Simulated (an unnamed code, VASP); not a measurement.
## MgCd2O3 in VASP and in the unnamed code

Contents of INCAR:

```
ALGO     = Normal         # electronic algorithm
EDIFF    = 1E-7           # SCF threshold, eV
EDIFFG   = -0.08          # ionic threshold
ENCUT    = 840            # plane-wave cutoff, eV
GGA      = PE             # functional
GGA_COMPAT= False        
IBRION   = 2              # ionic algorithm
ISIF     = 3              # what is computed and relaxed
ISMEAR   = 0              # smearing method
LASPH    = True           # aspherical terms in the spheres
LCHARG   = False          # write CHGCAR
LREAL    = False          # projectors in reciprocal space
LWAVE    = False          # write WAVECAR
NELM     = 120            # most SCF steps
NELMIN   = 4            
NSW      = 36             # ionic steps
PREC     = Accurate       # precision mode
SIGMA    = 0.15           # smearing width, eV
```

File KPOINTS:

```
k-points
0
Gamma
  2 2 2
```

The input POSCAR:

```
MgCd2O3
1.0
    5.3000000000     -3.0750000000      0.0000000000
    5.3000000000      3.0750000000      0.0000000000
    0.0000000000      0.0000000000      5.3000000000
Mg Cd O
2 4 6
Direct
    0.1680000000      0.8320000000      0.0050000000
    0.8320000000      0.1680000000      0.5050000000
    0.1700000000      0.4900000000      0.5000000000
    0.5100000000      0.8300000000      0.5000000000
    0.8300000000      0.5100000000      0.0000000000
    0.4900000000      0.1700000000      0.0000000000
    0.1650000000      0.5250000000      0.1000000000
    0.4750000000      0.8350000000      0.1000000000
    0.1350000000      0.8650000000      0.6350000000
    0.5250000000      0.1650000000      0.6000000000
    0.8350000000      0.4750000000      0.6000000000
    0.8650000000      0.1350000000      0.1350000000
```

Input for the unnamed code:

```yaml
crystal:
  lattice:
    - [5.3, -3.075, 0.0]
    - [5.3, 3.075, 0.0]
    - [0.0, 0.0, 5.3]
  atoms:
    - { symbol: Mg, position: [0.168, 0.832, 0.005] }
    - { symbol: Mg, position: [0.832, 0.168, 0.505] }
    - { symbol: Cd, position: [0.17, 0.49, 0.5] }
    - { symbol: Cd, position: [0.51, 0.83, 0.5] }
    - { symbol: Cd, position: [0.83, 0.51, 0.0] }
    - { symbol: Cd, position: [0.49, 0.17, 0.0] }
    - { symbol: O, position: [0.165, 0.525, 0.1] }
    - { symbol: O, position: [0.475, 0.835, 0.1] }
    - { symbol: O, position: [0.135, 0.865, 0.635] }
    - { symbol: O, position: [0.525, 0.165, 0.6] }
    - { symbol: O, position: [0.835, 0.475, 0.6] }
    - { symbol: O, position: [0.865, 0.135, 0.135] }
basis:
  ecutwfc: 420
kpoints:
  mp_grid: { grid: [2, 2, 2] }
hamiltonian:
  xc: pbe
scf:
  occupations: { method: gaussian, width: 0.15 }
  lower_state_search: "off"
output:
  forces: true
  stress: true
  eigenvalues: true
relax:
  adjacent_minimum: "off"
  f_tol: 0.08
  max_steps: 16
  cell: { stress_tol: 0.8 }
```

Alike in both runs: task relaxation of cell and atoms; functional PBE; k mesh 2 × 2 × 2; occupations gaussian, width 0.15 eV; no spin polarisation.

```csv
,VASP,unnamed code
version,VASP 6.6.1,unnamed code
potentials or method,"VASP PAW PBE potentials, release 64 (Mg_sv, Cd_sv_GW, O)","scalar-relativistic, plane waves, PAW"
plane-wave cutoff (eV),840,420
valence electrons in the cell,136,136
```

```tsv
	VASP	unnamed code	unnamed code less VASP
gap on the k mesh at the Fermi level, each at its own relaxed structure (eV)	0.85	0.84	-0.010
relaxed volume (Å³/atom)	15.07	15.12	+0.046
relaxed length of the cell vector where the two differ most in proportion (Å)	5.497	5.551	+0.0545
```

The k mesh is coarse, so the values compare programs but aren't converged.

Time and hardware:

- unnamed code: 58 s of wall time on 1 thread of an Intel Xeon at 2.5 GHz (Skylake/Cascade Lake), started by `dft run input.yaml --threads 1 --pin off --max-ram 2560MiB --backend cpu --events-out ev --progress --plain --runs-dir out`.

Each run was timed once on a host shared with other jobs, which can slow it. The unnamed code's time covers its whole relaxation, of 6 steps. The unnamed code was a development build. These times show the scale of the cost.
